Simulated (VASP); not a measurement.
# Sc (P6_3/mmc) in VASP: single point with revPBE

Aim: the single point of Sc with revPBE.

All numbers are computed with VASP 6.6.1; they aren't measurements. Logs are shortened: lines on timing, memory, paths and dates and some standing lists are left out, and cuts for length are marked.

## (1) The cell of the first run

Symmetry: P6_3/mmc, No. 194, hexagonal system. The conventional cell has a = 3.309 Å, b = 3.309 Å, c = 5.273 Å, α = 90.00°, β = 90.00°, γ = 120.00°. Sc (site symmetry -6m2) has 12 Sc at 3.26 to 3.31 Å within 4.3 Å.

## (2) Single point, revPBE

INCAR reads:

```
PREC = Accurate ; ENCUT = 500
EDIFF = 1E-6 ; ISMEAR = -1
SIGMA = 0.1 ; LREAL = F
LASPH = T ; NELM = 120
ALGO = Normal ; ISIF = 2
LWAVE = F ; LCHARG = F
GGA = RE ; NBANDS = 18
GGA_COMPAT = F
```

KPOINTS reads:

```
regular mesh
0
Gamma
  8 8 4
```

POSCAR reads:

```
Sc
1.0
    3.3090000000      0.0000000000      0.0000000000
   -1.6545000000      2.8656780000      0.0000000000
    0.0000000000      0.0000000000      5.2733000000
Sc
2
Direct
    0.3333333333      0.6666666667      0.2500000000
    0.6666666667      0.3333333333      0.7500000000
```

Potentials or basis: VASP PAW PBE potentials, release 64 (Sc_sv).

Started as:

```sh
> cat potpaw_PBE.64/Sc_sv/POTCAR > POTCAR
> mpirun -np 1 vasp_std > vasp.out
```

OUTCAR:

```text
PREC = Accurate
   ENCUT = 500
   EDIFF = 1E-6
   ISMEAR = -1
   LREAL = F
   LASPH = T
   NELM = 120
   ISIF = 2
   GGA = RE

 ion  position               nearest neighbor table
   1  0.333  0.667  0.250-   2 3.26   2 3.26   2 3.26   2 3.26   2 3.26   2 3.26
   2  0.667  0.333  0.750-   1 3.26   1 3.26   1 3.26   1 3.26   1 3.26   1 3.26

  LATTYP: Found a hexagonal cell.
 ALAT       =     3.3090000000
 C/A-ratio  =     1.5936234512

  Lattice vectors:

 A1 = (   3.3090000000,   0.0000000000,   0.0000000000)
 A2 = (  -1.6545000000,   2.8656780000,   0.0000000000)
 A3 = (   0.0000000000,   0.0000000000,   5.2733000000)

Analysis of symmetry for initial positions (statically):
=====================================================================
 Subroutine PRICEL returns:
 Original cell was already a primitive cell.

 Routine SETGRP: Setting up the symmetry group for a
 hexagonal supercell.

 Subroutine GETGRP returns: Found 24 space group operations
 (whereof 12 operations were pure point group operations)
 out of a pool of 24 trial point group operations.

The static configuration has the point symmetry D_3d.
 The point group associated with its full space group is D_6h.

Analysis of symmetry for dynamics (positions and initial velocities):
=====================================================================
 Subroutine PRICEL returns:
 Original cell was already a primitive cell.

 Routine SETGRP: Setting up the symmetry group for a
 hexagonal supercell.

 Subroutine GETGRP returns: Found 24 space group operations
 (whereof 12 operations were pure point group operations)
 out of a pool of 24 trial point group operations.

The dynamic configuration has the point symmetry D_3d.
 The point group associated with its full space group is D_6h.

 Subroutine INISYM returns: Found 24 space group operations
 (whereof 12 operations are pure point group operations),
 and found     1 'primitive' translations

----------------------------------------------------------------------------------------

                                     Primitive cell

  volume of cell :      50.0042

  direct lattice vectors                    reciprocal lattice vectors
     3.309000000  0.000000000  0.000000000     0.302206105  0.174478780  0.000000000
    -1.654500000  2.865678000  0.000000000     0.000000000  0.348957559  0.000000000
     0.000000000  0.000000000  5.273300000     0.000000000  0.000000000  0.189634574

  length of vectors
     3.309000000  3.308999947  5.273300000     0.348957554  0.348957559  0.189634574

  position of ions in fractional coordinates (direct lattice)
     0.333333333  0.666666667  0.250000000
     0.666666667  0.333333333  0.750000000

  ion indices of the primitive-cell ions
   primitive index   ion index
                 1           1
                 2           2

----------------------------------------------------------------------------------------

 KPOINTS: regular mesh

Automatic generation of k-mesh.
 Grid dimensions read from file:
 generate k-points for:    8    8    4

 Generating k-lattice:

  Cartesian coordinates                     Fractional coordinates (reciprocal lattice)
     0.037775763  0.021809847  0.000000000     0.125000000 -0.000000000  0.000000000
     0.000000000  0.043619695  0.000000000     0.000000000  0.125000000  0.000000000
     0.000000000  0.000000000  0.047408644     0.000000000  0.000000000  0.250000000

  Length of vectors
     0.043619694  0.043619695  0.047408644

  Shift w.r.t. Gamma in fractional coordinates (k-lattice)
     0.000000000  0.000000000  0.000000000

 Subroutine IBZKPT returns following result:
 ===========================================

 Found     30 irreducible k-points:

 Following reciprocal coordinates:
            Coordinates               Weight
  0.000000  0.000000  0.000000      1.000000
  0.125000 -0.000000  0.000000      6.000000
  0.250000 -0.000000  0.000000      6.000000
  0.375000  0.000000  0.000000      6.000000
  0.500000 -0.000000  0.000000      3.000000
  0.125000  0.125000  0.000000      6.000000
[... 16 lines left out ...]
  0.250000 -0.000000  0.500000      6.000000
  0.375000  0.000000  0.500000      6.000000
 [... further k-points ...]
   k-points           NKPTS =     30   k-points in BZ     NKDIM =     30   number of bands    NBANDS=     18
   number of dos      NEDOS =    301   number of ions     NIONS =      2
   total plane-waves  NPLWV =  23040
   dimension x,y,z NGX =    24 NGY =   24 NGZ =   40
   dimension x,y,z NGXF=    48 NGYF=   48 NGZF=   80
   ions per type =               2
   NGX,Y,Z   is equivalent  to a cutoff of  12.06, 12.06, 12.61 a.u.
   NGXF,Y,Z  is equivalent  to a cutoff of  24.12, 24.12, 25.22 a.u.
 SYSTEM =  unknown system
   PREC   = accura    normal or accurate (medium, high low for compatibility)
   ISTART =      0    job   : 0-new  1-cont  2-samecut
   ICHARG =      2    charge: 1-file 2-atom 10-const
   ISPIN  =      1    spin polarized calculation?
   LNONCOLLINEAR =      F non collinear calculations
   LSORBIT =      F    spin-orbit coupling
   LASPH  =      T    aspherical Exc in radial PAW
   ENCUT  =  500.0 eV  36.75 Ry    6.06 a.u.   6.03  6.03  9.61*2*pi/ulx,y,z
   NELM   =    120;   NELMIN=  2; NELMDL= -5     # of ELM steps
   EDIFF  = 0.1E-05   stopping-criterion for ELM
   LREAL  =      F    real-space projection
   EDIFFG = 0.1E-04   stopping-criterion for IOM
   NSW    =      0    number of steps for IOM
   IBRION =     -1    ionic relax: 0-MD 1-quasi-New 2-CG
   NFREE  =      0    steps in history (QN), initial steepest desc. (CG)
   ISIF   =      2    stress and relaxation
   ISYM   =      2    0-nonsym 1-usesym 2-fastsym
   POTIM  = 0.5000    time-step for ionic-motion
   TEBEG  =    0.0;   TEEND  =   0.0 temperature during run
   PSTRESS=    0.0 pullay stress
   NELECT =      22.0000    total number of electrons
   NUPDOWN=      -1.0000    fix difference up-down
   EMIN   =  10.00;   EMAX   =-10.00  energy-range for DOS
   EFERMI =   0.00;   METHOD = LEGACY
   ISMEAR =    -1;   SIGMA  =   0.10  broadening in eV -4-tet -1-fermi 0-gaus
   EFERMI_NEDOS =   21; number of points for ismear=-14 and -15
   IALGO  =     38    algorithm
   IMIX   =      4    mixing-type and parameters
     AMIX     =   0.40;   BMIX     =  1.00
     AMIX_MAG =   1.60;   BMIX_MAG =  1.00
  volume/ion in A,a.u.               =      25.00       168.72
  Fermi-wavevector in a.u.,A,eV,Ry     =   1.245127  2.352948 21.093660  1.550340
  Thomas-Fermi vector in A             =   2.379363
   LORBIT       =      0    0 simple, 1 ext, 2 COOP (PROOUT), +10 PAW based schemes
   GGA     = RE    functional components
   LHFCALC =     F    Hartree Fock is set to
   AEXX    =    0.0000 exact exchange contribution
   IVDW    =     0    specifies the selected vdW correction
   LEPSILON=     F    determine dielectric tensor
   LRPA    =     F    only Hartree local field effects (RPA)
 non-spin polarized calculation
  energy-cutoff  :      500.00
  volume of cell :       50.00
 maximum number of plane-waves:      1286
   NGX = 13   NGY = 13   NGZ = 19

 number of electron      22.0000007 magnetization

 Free energy of the ion-electron system (eV)
  ---------------------------------------------------
  ext. energy  EPLUGINS =         0.00000000
  ---------------------------------------------------
  free energy    TOTEN  =       -12.05816600 eV

  energy without entropy =      -11.93335301  energy(sigma->0) =      -11.99575951

 E-fermi :   3.6893     XC(G=0):  -9.7313

 val. band max:        3.6322038556   @ k =   0.3750   0.0000   0.0000
 cond. band min:       3.6908274147   @ k =   0.1250   0.1250   0.2500
 fundamental gap:      0.0586235591
 Fermi energy:         3.6893063315

 k-point     1 :       0.0000    0.0000    0.0000
  band No.  band energies     occupation
      1     -45.8706      2.00000
      2     -45.8103      2.00000
      3     -24.6274      2.00000
      4     -24.3049      2.00000
      5     -24.3049      2.00000
      6     -24.2490      2.00000
[... 10 lines left out ...]
     17       6.0662      0.00000
     18       6.0662      0.00000

 k-point     2 :       0.1250   -0.0000    0.0000
  band No.  band energies     occupation
      1     -45.8638      2.00000
      2     -45.8076      2.00000
      3     -24.6087      2.00000
      4     -24.3430      2.00000
      5     -24.3174      2.00000
      6     -24.2886      2.00000
[... 10 lines left out ...]
     17       5.8778      0.00000
     18       5.9233      0.00000

 k-point     3 :       0.2500   -0.0000    0.0000
  band No.  band energies     occupation
      1     -45.8466      2.00000
      2     -45.8017      2.00000
      3     -24.5586      2.00000
      4     -24.4362      2.00000
      5     -24.3808      2.00000
      6     -24.3462      2.00000
[... 10 lines left out ...]
     17       6.2623      0.00000
     18       6.5008      0.00000

 k-point     4 :       0.3750    0.0000    0.0000
  band No.  band energies     occupation
      1     -45.8272      2.00000
      2     -45.7979      2.00000
      3     -24.5306      2.00000
      4     -24.4952      2.00000
      5     -24.4690      2.00000
      6     -24.3738      2.00000
[... 375 lines left out ...]
      4     -24.4442      2.00000
      5     -24.3006      2.00000
      6     -24.3006      2.00000
[... 10 lines left out ...]
     17       6.9659      0.00000
     18       6.9750      0.00000

 k-point    23 :       0.2500   -0.0000    0.5000
  band No.  band energies     occupation
      1     -45.8242      2.00000
      2     -45.8242      2.00000
      3     -24.4915      2.00000
      4     -24.4915      2.00000
      5     -24.3315      2.00000
      6     -24.3315      2.00000
[... 10 lines left out ...]
     17       6.9825      0.00000
     18       6.9831      0.00000

 k-point    24 :       0.3750    0.0000    0.5000
  band No.  band energies     occupation
      1     -45.8126      2.00000
      2     -45.8126      2.00000
      3     -24.5636      2.00000
      4     -24.5636      2.00000
      5     -24.3363      2.00000
      6     -24.3363      2.00000
[... 10 lines left out ...]
     17       7.2942      0.00000
     18       7.3743      0.00000

 [... further k-points ...]

------------------------ aborting loop because EDIFF is reached ----------------------------------------

  FORCE on cell =-STRESS in cart. coord.  units (eV):
  Direction    XX          YY          ZZ          XY          YZ          ZX
  --------------------------------------------------------------------------------------
  -------------------------------------------------------------------------------------
  Total        0.4345446      0.4345446     -0.0144377      0.0000000      0.0000000      0.0000000
  in kB       13.9231763     13.9231757     -0.4625956      0.0000000      0.0000000      0.0000000
  external PRESSURE =       9.1279188 kB  Pullay stress =       0.0000000 kB

 VOLUME and BASIS-vectors are now :
 -----------------------------------------------------------------------------
  energy-cutoff  :      500.00
  volume of cell :       50.00
      direct lattice vectors                 reciprocal lattice vectors
     3.309000000  0.000000000  0.000000000     0.302206105  0.174478780  0.000000000
    -1.654500000  2.865678000  0.000000000     0.000000000  0.348957559  0.000000000
     0.000000000  0.000000000  5.273300000     0.000000000  0.000000000  0.189634574

 POSITION                                       TOTAL-FORCE (eV/Angst)
 -----------------------------------------------------------------------------------
     -0.00000      1.91045      1.31832        -0.000000     -0.000000      0.000000
      1.65450      0.95523      3.95498         0.000000      0.000000      0.000000
 -----------------------------------------------------------------------------------
    total drift:                               -0.000000      0.000000     -0.000000

  FREE ENERGIE OF THE ION-ELECTRON SYSTEM (eV)
  ---------------------------------------------------
  free  energy   TOTEN  =       -12.0581659964 eV

  energy  without entropy=      -11.9333530145  energy(sigma->0) =      -11.99575951
```

Run time: 16 s. Hardware: 1 thread of Intel Xeon 8481C, shared host; peak memory 0.16 GiB.

Results:

* Free energy: -12.0582 eV
* Pressure: 0.9 GPa
* Band gap on the k mesh: zero (bands 11 and 12 overlap by 1.35 eV)

Caveat: the PAW data sets were made with another functional, which shifts forces and pressure a little.

The gap in the log of VASP goes by the Fermi energy; the results here count the filled bands.